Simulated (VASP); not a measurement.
A run of VASP 6.6.1 is set up as follows.

Contents of INCAR:

```
PREC     = Accurate       # precision mode
ENCUT    = 520            # plane-wave cutoff, eV
EDIFF    = 1E-7           # SCF threshold, eV
ISMEAR   = -1             # smearing method
SIGMA    = 0.026          # smearing width, eV
LREAL    = Auto         
LASPH    = T              # aspherical terms in the spheres
NELM     = 60             # most SCF steps
ALGO     = Normal         # electronic algorithm
ISIF     = 2              # what is computed and relaxed
LWAVE    = F              # write WAVECAR
LCHARG   = F              # write CHGCAR
GGA      = PE             # functional
NBANDS   = 86             # bands
```

The input KPOINTS:

```
Automatic mesh
0
Gamma
  2 2 2
```

POSCAR

```
CdTe
1.0
    0.0000000000      6.5599102315      6.5599102315
    6.5599102315      0.0000000000      6.5599102315
    6.5599102315      6.5599102315      0.0000000000
Cd Te
8 8
Direct
   -0.0079910392      0.0050155412     -0.0037010415
    0.0012086293      0.0034080497      0.5054693407
    0.0026131455      0.5015647904     -0.0030764140
    0.0050256023      0.4998700263      0.4938889993
    0.4952089107     -0.0036575196      0.0059927649
    0.5074089252      0.0015260880      0.4953147048
    0.5008666101      0.5027754777      0.0044357314
    0.4939009660      0.4934189472      0.5058092082
    0.1176355274      0.1140709969      0.1418564381
    0.1330716381      0.1303674852      0.6140536772
    0.1366336533      0.6197414837      0.1160606583
    0.1187098562      0.6337768130      0.6261643613
    0.6170496786      0.1314826681      0.1217996088
    0.6303523759      0.1189784574      0.6219386937
    0.6267458479      0.6344762890      0.1172904008
    0.6358606830      0.6224946464      0.6133218075
```

Potentials or basis: VASP PAW PBE potentials, release 64 (Cd, Te).

Run with:

```console
$ cat potpaw_PBE.64/Cd/POTCAR potpaw_PBE.64/Te/POTCAR > POTCAR
$ mpirun -np 1 vasp_std > vasp.out
```

(1) Estimate the pressure.

(2) What does it give for the largest force?

## Answers

(1) 1.4 GPa.

(2) 0.806 eV/Å.

Caveat: the atoms stand as in a frame of molecular dynamics.

Run time: the PBE single point behind this (16 atoms in its input) took 10 min of wall time on one MPI rank of AMD EPYC 9R45 (Zen 5). The host was shared with other jobs, which can slow a run.
